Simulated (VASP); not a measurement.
# ScH2 (P6/mmm) in VASP: notebook, part 2 of 2

VASP 6.6.1. The steps go on from the part before.

## 3. Single point, PBE

INCAR reads:

```
SYSTEM = ScH2
PREC = Accurate ; ENCUT = 520
EDIFF = 1E-6 ; ISMEAR = 0
SIGMA = 0.1 ; LREAL = .False.
LASPH = .True. ; NELM = 100
ALGO = Normal ; ISIF = 2
LWAVE = .False. ; LCHARG = .False.
GGA = PE ; NBANDS = 14
```

KPOINTS reads:

```
Automatic mesh
0
Gamma
  18 18 12
  0 0 0
```

POSCAR reads:

```
ScH2
1.0
    3.4003659003      0.0000000000      0.0000000000
   -1.7001829501      2.9448032518      0.0000000000
    0.0000000000      0.0000000000      3.6189456887
Sc H
1 2
Direct
    0.0000000000      0.0000000000      0.0000000000
    0.3333333333      0.6666666667      0.0000000000
    0.6666666667      0.3333333333      0.0000000000
```

Potentials or basis: VASP PAW PBE potentials, release 64 (Sc_sv, H).

The run is started by

```
$ cat potpaw_PBE.64/Sc_sv/POTCAR potpaw_PBE.64/H/POTCAR > POTCAR
$ mpirun -np 1 vasp_std > vasp.out
```

OUTCAR:

```text
SYSTEM = ScH2
   PREC = Accurate
   ENCUT = 520
   EDIFF = 1E-6
   ISMEAR = 0
   LREAL = .False.
   LASPH = .True.
   NELM = 100
   ISIF = 2
   GGA = PE

 ion  position               nearest neighbor table
   1  0.000  0.000  0.000-   2 1.96   3 1.96   2 1.96   3 1.96   3 1.96   2 1.96
   2  0.333  0.667  0.000-   1 1.96   1 1.96   1 1.96
   3  0.667  0.333  0.000-   1 1.96   1 1.96   1 1.96

  LATTYP: Found a hexagonal cell.
 ALAT       =     3.4003659003
 C/A-ratio  =     1.0642812553

  Lattice vectors:

 A1 = (   3.4003659003,   0.0000000000,   0.0000000000)
 A2 = (  -1.7001829501,   2.9448032518,   0.0000000000)
 A3 = (   0.0000000000,   0.0000000000,   3.6189456887)

Analysis of symmetry for initial positions (statically):
=====================================================================
 Subroutine PRICEL returns:
 Original cell was already a primitive cell.

 Routine SETGRP: Setting up the symmetry group for a
 hexagonal supercell.

 Subroutine GETGRP returns: Found 24 space group operations
 (whereof 24 operations were pure point group operations)
 out of a pool of 24 trial point group operations.

The static configuration has the point symmetry D_6h.

[... 172 lines left out ...]
      1     -47.4592      2.00000
      2     -26.2379      2.00000
      3     -25.8872      2.00000
      4     -25.8872      2.00000
      5      -5.9556      2.00000
      6       1.2584      2.00000
      7       3.2700      0.00000
      8       3.2700      0.00000
      9       3.7903      0.00000
     10       5.1717      0.00000
     11       5.1717      0.00000
     12       8.7195      0.00000
     13      10.8712      0.00000
     14      15.7621      0.00000
[... 377 lines left out ...]
      1     -47.4297      2.00000
      2     -26.2126      2.00000
      3     -26.1476      2.00000
      4     -25.9617      2.00000
      5      -2.8570      2.00000
      6      -1.9960      2.00000
      7       2.5183      0.00000
      8       3.6874      0.00000
      9       4.7704      0.00000
     10       5.5471      0.00000
     11       6.8107      0.00000
     12       8.9818      0.00000
     13       9.7281      0.00000
     14      12.1037      0.00000

 [... further k-points ...]
[... 5 lines left out ...]
  --------------------------------------------------------------------------------------
  -------------------------------------------------------------------------------------
  Total        0.0616865      0.0616865     -0.0443633      0.0000000      0.0000000      0.0000000
  in kB        2.7273256      2.7273256     -1.9614202      0.0000000      0.0000000      0.0000000
  external PRESSURE =       1.1644104 kB  Pullay stress =       0.0000000 kB

 VOLUME and BASIS-vectors are now :
 -----------------------------------------------------------------------------
  energy-cutoff  :      520.00
  volume of cell :       36.24
      direct lattice vectors                 reciprocal lattice vectors
     3.400365900  0.000000000  0.000000000     0.294085998  0.169790630  0.000000000
    -1.700182950  2.944803252  0.000000000     0.000000000  0.339581260  0.000000000
     0.000000000  0.000000000  3.618945689     0.000000000  0.000000000  0.276323572

 POSITION                                       TOTAL-FORCE (eV/Angst)
 -----------------------------------------------------------------------------------
      0.00000      0.00000      0.00000        -0.000000     -0.000000      0.000000
     -0.00000      1.96320      0.00000         0.000000     -0.000000      0.000000
      1.70018      0.98160      0.00000         0.000000      0.000000     -0.000000
 -----------------------------------------------------------------------------------
    total drift:                               -0.000000      0.000000     -0.000000

  FREE ENERGIE OF THE ION-ELECTRON SYSTEM (eV)
  ---------------------------------------------------
  free  energy   TOTEN  =       -13.6772765825 eV

  energy  without entropy=      -13.6704648261  energy(sigma->0) =      -13.67387070
```

Run time: 2.1 min. Hardware: 1 thread of Intel Xeon Platinum 8488C (Sapphire Rapids), shared host; peak memory 0.25 GiB.

What came out:

```
Free energy : -13.6773 eV
Pressure    : 0.1 GPa
```

Levels at points of the mesh, in eV from the Fermi level:
```
           k point  band 3  band 4  band 5  band 6  band 7  band 8  band 9  band 10  band 11  band 12
(0.00, 0.00, 0.00)  -27.92  -27.92   -7.99   -0.77    1.24    1.24    1.76     3.14     3.14     6.69
(0.50, 0.00, 0.00)  -28.20  -27.97   -4.66   -4.32    0.49    1.57    2.87     3.49     4.76     7.45
(0.00, 0.00, 0.50)  -27.91  -27.91   -7.34   -0.92    1.38    1.38    1.98     2.66     2.66     3.56
(0.50, 0.00, 0.50)  -28.19  -27.97   -4.28   -3.68   -0.48    2.18    3.25     3.31     3.52     6.43
```

## 4. Relaxation of cell and atoms, PBE

INCAR reads:

```
SYSTEM = ScH2
PREC     = Accurate       ! precision mode
ENCUT    = 600            ! plane-wave cutoff, eV
EDIFF    = 1E-6           ! SCF threshold, eV
ISMEAR   = 0              ! smearing method
SIGMA    = 0.1            ! smearing width, eV
LREAL    = .False.        ! projectors in reciprocal space
LASPH    = .True.         ! aspherical terms in the spheres
NELM     = 100            ! most SCF steps
ALGO     = Normal         ! electronic algorithm
ISIF     = 3              ! what is computed and relaxed
LWAVE    = .False.        ! write WAVECAR
LCHARG   = .False.        ! write CHGCAR
GGA      = PE             ! functional
IBRION   = 2              ! ionic algorithm
NSW      = 100            ! ionic steps
EDIFFG   = -0.01          ! ionic threshold
```

KPOINTS reads:

```
regular mesh
0
Gamma
  18 18 12
  0 0 0
```

POSCAR is that of step 3.

Potentials or basis: VASP PAW PBE potentials, release 64 (Sc_sv, H).

The run is started by

```
$ cat potpaw_PBE.64/Sc_sv/POTCAR potpaw_PBE.64/H/POTCAR > POTCAR
$ mpirun -np 1 vasp_std > vasp.out
```

OUTCAR:

```text
SYSTEM = ScH2
   PREC = Accurate
   ENCUT = 600
   EDIFF = 1E-6
   ISMEAR = 0
   LREAL = .False.
   LASPH = .True.
   NELM = 100
   ISIF = 3
   GGA = PE
   IBRION = 2
   NSW = 100
   EDIFFG = -0.01

 ion  position               nearest neighbor table
   1  0.000  0.000  0.000-   2 1.96   3 1.96   2 1.96   3 1.96   3 1.96   2 1.96
   2  0.333  0.667  0.000-   1 1.96   1 1.96   1 1.96
   3  0.667  0.333  0.000-   1 1.96   1 1.96   1 1.96

  LATTYP: Found a hexagonal cell.
 ALAT       =     3.4003659003
 C/A-ratio  =     1.0642812553
[... 548 lines left out ...]
      9       4.7520      0.00000
     10       5.5207      0.00000

 [... further k-points ...]
[... 5 lines left out ...]
  --------------------------------------------------------------------------------------
  -------------------------------------------------------------------------------------
  Total       -0.0018535     -0.0018535     -0.0073707     -0.0000000      0.0000000      0.0000000
  in kB       -0.0817459     -0.0817459     -0.3250672     -0.0000000      0.0000000      0.0000000
  external PRESSURE =      -0.1628530 kB  Pullay stress =       0.0000000 kB

 VOLUME and BASIS-vectors are now :
 -----------------------------------------------------------------------------
  energy-cutoff  :      600.00
  volume of cell :       36.33
      direct lattice vectors                 reciprocal lattice vectors
     3.405021615  0.000000000 -0.000000000     0.293683892  0.169558474 -0.000000000
    -1.702510807  2.948835219  0.000000000    -0.000000000  0.339116948 -0.000000000
     0.000000000  0.000000000  3.618076082     0.000000000 -0.000000000  0.276389987

 POSITION                                       TOTAL-FORCE (eV/Angst)
 -----------------------------------------------------------------------------------
     -0.00000      0.00000      0.00000        -0.000000     -0.000000      0.000000
     -0.00000      1.96589      0.00000        -0.000000      0.000000     -0.000000
      1.70251      0.98295      0.00000         0.000000     -0.000000      0.000000
 -----------------------------------------------------------------------------------
    total drift:                               -0.000000      0.000000     -0.000000

  FREE ENERGIE OF THE ION-ELECTRON SYSTEM (eV)
  ---------------------------------------------------
  free  energy   TOTEN  =       -13.6785940842 eV

  energy  without entropy=      -13.6717587579  energy(sigma->0) =      -13.67517642

 reached required accuracy - stopping structural energy minimisation
```

CONTCAR:

```text
ScH2
   1.00000000000000
     3.4050216146360794    0.0000000000000791   -0.0000000000000000
    -1.7025108072679029    2.9488352186876772    0.0000000000000000
     0.0000000000000000    0.0000000000000000    3.6180760815178408
  Sc              H
     1     2
Direct
     0.0000000000000000    0.0000000000000000    0.0000000000000000
     0.3333333332999970    0.6666666667000030    0.0000000000000000
     0.6666666667000030    0.3333333332999970    0.0000000000000000

  0.00000000E+00  0.00000000E+00  0.00000000E+00
  0.00000000E+00  0.00000000E+00  0.00000000E+00
  0.00000000E+00  0.00000000E+00  0.00000000E+00
```

Run time: 2.1 min. Hardware: 1 thread of Intel Xeon Platinum 8488C (Sapphire Rapids), shared host; peak memory 0.26 GiB.

Results:

- Free energy: -13.6786 eV
- Relaxed volume: 12.11 Å³/atom
- Relaxed cell: a = 3.405 Å, b = 3.405 Å, c = 3.618 Å, α = 90.00°, β = 90.00°, γ = 120.00°
- Space group after relaxing (to 0.05 Å): P6/mmm (No. 191)
- Energy gained by relaxing: 0.0 meV/atom
- Ionic steps: 2
- Pressure after relaxing: 0.0 GPa

The path:
```csv
step,energy change (eV),largest force (eV/Å),pressure (GPa),volume (Å³)
1,0.0000,0.0000,0.23,36.24
2,-0.0001,0.0000,-0.02,36.33
```

Final structure:
```yaml
crystal:
  lattice:
    - [3.40502, 0.00000, 0.00000]
    - [-1.70251, 2.94884, 0.00000]
    - [0.00000, 0.00000, 3.61808]
  atoms:
    - { symbol: Sc, position: [0.00000, 0.00000, 0.00000] }
    - { symbol: H, position: [0.33333, 0.66667, 0.00000] }
    - { symbol: H, position: [0.66667, 0.33333, 0.00000] }
```

Levels at points of the mesh, in eV from the Fermi level:
```
           k point  band 5  band 6  band 7  band 8  band 9  band 10
(0.00, 0.00, 0.00)   -7.97   -0.77    1.24    1.24    1.75     3.13
(0.50, 0.00, 0.00)   -4.65   -4.32    0.48    1.57    2.86     3.47
(0.00, 0.00, 0.50)   -7.33   -0.92    1.38    1.38    1.96     2.64
(0.50, 0.00, 0.50)   -4.27   -3.68   -0.48    2.17    3.24     3.30
```
